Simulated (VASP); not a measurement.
Crystal: Mg2ZnO3.

```
Mg Zn O
1.0
    -1.64718    2.32946    4.94153
     1.64718   -2.32946    4.94153
     1.64718    2.32946   -4.94153
Mg Zn O
2 1 3
Direct
  0.16667 0.16667 0.00000
  0.83333 0.83333 0.00000
  0.50000 0.50000 0.00000
  0.00000 0.50000 0.50000
  0.66667 0.16667 0.50000
  0.33333 0.83333 0.50000
```

| Quantity | Value |
| --- | --- |
| Program | VASP 6.6.1 |
| Task | relaxation of cell and atoms |
| Functional | PBE |
| Potentials or basis | VASP PAW PBE potentials, release 64 (Mg, Zn, O) |
| Cutoff | 600 eV |
| k mesh | 6 × 6 × 6 |
| Occupations | gaussian, width 0.1 eV |
| Spin | no spin polarisation |

At the start: pressure -23.3 GPa; volume 12.64 Å³/atom.

**Question.** Where does the relaxation end?

**Answer.** Over 7 steps the energy falls by 263.9 meV/atom and the volume is 9.75 Å³/atom (-22.8 %); space group Immm (No. 71, to 0.1 Å) before and after.

The path:
| step | energy change (eV) | largest force (eV/Å) | pressure (GPa) | volume (Å³) |
| --- | --- | --- | --- | --- |
| 1 | 0.0000 | 0.2565 | -23.26 | 75.84 |
| 2 | -1.5544 | 0.4845 | 3.71 | 57.43 |
| 3 | -1.5681 | 0.4582 | 0.19 | 58.65 |
| 4 | -1.5674 | 0.4504 | -0.63 | 58.97 |
| 5 | -1.5809 | 0.1678 | -0.71 | 58.92 |
| 6 | -1.5830 | 0.0310 | -0.64 | 58.89 |
| 7 | -1.5836 | 0.0089 | 0.36 | 58.52 |

Final structure:
```
CELL_PARAMETERS angstrom
-1.51253 2.13583 4.52899
1.51253 -2.13583 4.52899
1.51253 2.13583 -4.52899
ATOMIC_POSITIONS crystal
Mg 0.16558 0.16558 0.00000
Mg 0.83442 0.83442 0.00000
Zn 0.50000 0.50000 0.00000
O 0.00000 0.50000 0.50000
O 0.67156 0.17156 0.50000
O 0.32844 0.82844 0.50000
```

Caveat: the volume moved by over 15 % at a fixed basis, so the end points are rough.

The PBE cell relaxation behind this (6 atoms in its input) took 18 min (wall time) on one MPI rank of virtual AMD Turin. Command: `mpirun -np 1 vasp_std > vasp.out`. The host was shared with other jobs.
